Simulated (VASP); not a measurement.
Here is a VASP 6.6.1 calculation.

File POSCAR:

```
HCl
1.0
   -2.1253690000      2.8741810000      2.1719040000
    2.1253690000     -2.8741810000      2.1719040000
    2.1253690000      2.8741810000     -2.1719040000
H Cl
1 1
Direct
    0.6865240000      0.6865240000      0.0000000000
    0.9814760000      0.9814760000      0.0000000000
```

Contents of INCAR.step1:

```
SYSTEM = HCl
ALGO = Normal ; EDIFF = 1E-5
ENCUT = 550 ; GGA = PE
GGA_COMPAT = .FALSE. ; ISMEAR = 0
LASPH = .TRUE. ; LCHARG = .FALSE.
LREAL = .FALSE. ; LWAVE = .TRUE.
NBANDS = 11 ; NELM = 120
PREC = Accurate ; SIGMA = 0.1
```

Contents of INCAR.step2:

```
SYSTEM = HCl
ALGO = Normal ; EDIFF = 1E-6
ENCUT = 550 ; GGA_COMPAT = .FALSE.
ISIF = 2 ; ISMEAR = 0
ISTART = 1 ; LASPH = .TRUE.
LCHARG = .FALSE. ; LMIXTAU = .TRUE.
LREAL = .FALSE. ; LWAVE = .FALSE.
METAGGA = R2SCAN ; NBANDS = 11
NELM = 120 ; PREC = Accurate
SIGMA = 0.1
```

KPOINTS

```
k-points
0
G
  6 6 6
  0 0 0
```

Potentials or basis: VASP PAW PBE potentials, release 64 (H, Cl).

The run is started by

```sh
$ cat potpaw_PBE.64/H/POTCAR potpaw_PBE.64/Cl/POTCAR > POTCAR
$ cp INCAR.step1 INCAR
$ mpirun -np 1 vasp_std > vasp.out
$ cp INCAR.step2 INCAR
$ mpirun -np 1 vasp_std > vasp.out
```

(1) Estimate the pressure.

(2) What does it give for the band gap on the k mesh?

(3) Predict the largest force.

## Answers

(1) -0.4 GPa.

(2) 5.85 eV.

(3) 0.096 eV/Å.

Caveat: the PAW data sets were made with another functional, which shifts forces and pressure a little.

The r2SCAN single point behind this (2 atoms in its input) took 1.8 min (wall time) on one MPI rank of AMD EPYC 7R43 (Zen 3). The host was shared with other jobs, which can slow a run.
